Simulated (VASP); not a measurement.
A run of VASP 6.6.1 is set up as follows.

File INCAR:

```
SYSTEM = TiS2
PREC = Accurate ; ENCUT = 500
EDIFF = 1E-6 ; ISMEAR = -1
SIGMA = 0.02 ; LREAL = .FALSE.
LASPH = .TRUE. ; NELM = 120
ALGO = Normal ; ISIF = 2
LWAVE = .FALSE. ; LCHARG = .FALSE.
GGA = PE ; NBANDS = 19
GGA_COMPAT = .FALSE.
```

KPOINTS

```
regular mesh
0
G
  12 12 4
  0 0 0
```

The input POSCAR:

```
TiS2
1.0
    3.6084164206      0.0000000001      0.0000000000
   -1.8042082104      3.1249802877      0.0000000000
    0.0000000000      0.0000000000      5.7387202085
Ti S
1 2
Direct
    0.0000000000      0.0000000000      0.0000000000
    0.3333333333      0.6666666667      0.2313471938
    0.6666666667      0.3333333333      0.7686528062
```

Potentials or basis: VASP PAW PBE potentials, release 64 (Ti_sv, S).

The run is started by

```sh
$ cat potpaw_PBE.64/Ti_sv/POTCAR potpaw_PBE.64/S/POTCAR > POTCAR
$ mpirun -np 1 vasp_std > vasp.out
```

Q: Estimate the largest force.

A: 0.044 eV/Å.

Q: Predict the pressure.

A: -4.2 GPa.

Q: What does it give for the band gap on the k mesh?

A: 0.20 eV (least direct gap 0.27 eV).

Stress tensor (GPa, compression positive):
```
-6.83  0.00  0.00
 0.00 -6.83  0.00
 0.00  0.00  1.15
```

Caveat: the cell differs from its parent crystal (biaxial xy strain +5.8%); the stress differs along the axes, from -7 to 1 GPa; this functional lacks dispersion, which binds layers or chains, so the pressure and a relaxed spacing across them are unreliable. A k mesh can miss the band edges.

Cost: the PBE single point behind this (3 atoms in its input) took 2.5 min of wall time on one MPI rank of Intel Xeon 8259CL. The host was shared with other jobs.
